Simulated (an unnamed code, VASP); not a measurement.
C in VASP and in the unnamed code

```
C
1.0
     0.00000    1.77690    1.77690
     1.77690    0.00000    1.77690
     1.77690    1.77690    0.00000
C
2
Direct
  0.00000 0.00000 0.00000
  0.25000 0.25000 0.25000
```

Alike in both runs: task single point; functional HF; k mesh 8 × 8 × 8; no spin polarisation.

|  | VASP | unnamed code |
| --- | --- | --- |
| version | VASP 6.6.1 | unnamed code |
| potentials or method | VASP PAW PBE potentials, release 64 (C) | scalar-relativistic, plane waves, PAW |
| plane-wave cutoff (eV) | 520 | 420 |
| occupations | gaussian, width 0.01 eV | fixed |
| valence electrons in the cell | 8 | 8 |

|  | VASP | unnamed code | unnamed code less VASP |
| --- | --- | --- | --- |
| gap on the k mesh at the Fermi level (eV) | 12.64 | 12.60 | -0.037 |
| least direct gap on the mesh (eV) | 14.85 | 14.81 | -0.043 |

VASP's potentials were made for PBE, not for HF.

Run times:

|  | VASP | unnamed code |
| --- | --- | --- |
| wall time | not given | 15 s |
| run on | 1 core | 1 thread |
| processor | Intel Xeon Platinum 8375C (Ice Lake) | Arm Neoverse V2 |
| launch command | `mpirun -np 1 vasp_std > vasp.out` | `dft run input.yaml --threads 1 --pin off --max-ram 2560MiB --backend cpu --events-out ev --progress --plain --runs-dir out` |

Each time is that of a single run on a shared host, so it is rough. A time includes anything else that the run computed. The unnamed code was a development build.
